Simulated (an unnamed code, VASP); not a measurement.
**Two plane-wave programs on Mg2NCl**

```xyz
4
Lattice="1.6607 0.9588 6.0030 -1.6607 0.9588 6.0030 0.0000 -1.9176 6.0030" Properties=species:S:1:pos:R:3 pbc="T T T"
Mg    0.0000    0.0000    4.0127
Mg    0.0000    0.0000   13.9963
N     0.0000    0.0000    9.0045
Cl    0.0000    0.0000    0.0000
```

Alike in both runs: task relaxation of cell and atoms; functional PBE; k mesh 12 × 12 × 12; occupations gaussian, width 0.02 eV; no spin polarisation.

|  | VASP | unnamed code |
| --- | --- | --- |
| version | VASP 6.6.1 | unnamed code |
| potentials or method | VASP PAW PBE potentials, release 64 (Mg, N, Cl) | scalar-relativistic, plane waves, PAW |
| plane-wave cutoff (eV) | 600 | 420 |
| valence electrons in the cell | 16 | 32 |

```tsv
	VASP	unnamed code	unnamed code less VASP
gap on the k mesh at the Fermi level, each at its own relaxed structure (eV)	2.25	2.24	-0.006
relaxed volume (Å³/atom)	14.27	14.33	+0.059
relaxed length of the cell vector where the two differ most in proportion (Å)	6.293	6.306	+0.0129
```

VASP's potentials hold 16 valence electrons a cell and the unnamed code's 32, so a difference there can come from the potentials and not from the codes.

Run times:

- unnamed code: 21 s of wall time on 4 threads of an AMD EPYC 7R43 (Zen 3), started by `dft run input.yaml --threads 4 --pin off --max-ram 9216MiB --backend cpu --events-out ev --progress --plain --runs-dir out`.

Each time is that of a single run on a host shared with other jobs, which can slow it. The unnamed code's time covers its whole relaxation, of 4 steps. The unnamed code was a development build.
